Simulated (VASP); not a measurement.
Input of a VASP 6.6.1 run:

Contents of INCAR:

```
SYSTEM = NaF
PREC = Accurate
ENCUT = 600
EDIFF = 1E-6
ISMEAR = -1
SIGMA = 0.001
LREAL = .FALSE.
LASPH = .TRUE.
NELM = 120
ALGO = Normal
ISIF = 2
LWAVE = .FALSE.
LCHARG = .FALSE.
GGA = PE
NBANDS = 14
GGA_COMPAT = .FALSE.
```

KPOINTS

```
regular mesh
0
G
  6 6 6
  0 0 0
```

File POSCAR:

```
NaF
1.0
    0.0000000000      2.2972417931      2.2972417931
    2.2972417931      0.0000000000      2.2972417931
    2.2972417931      2.2972417931      0.0000000000
Na F
1 1
Direct
    0.0000000000      0.0000000000      0.0000000000
    0.5000000000      0.5000000000      0.5000000000
```

Potentials or basis: VASP PAW PBE potentials, release 64 (Na_pv, F).

Command:

```bash
$ cat potpaw_PBE.64/Na_pv/POTCAR potpaw_PBE.64/F/POTCAR > POTCAR
$ mpirun -np 1 vasp_std > vasp.out
```

Problem. What does it give for the band gap on the k mesh?

Solution. 6.44 eV.

Problem. Predict the pressure.

Solution. 3.4 GPa.

Caveat: the cell stands under pressure.

The PBE single point behind this (2 atoms in its input) needed 9.9 s of wall time on one MPI rank of Intel Xeon 8481C. The host was shared with other jobs, which can slow a run.
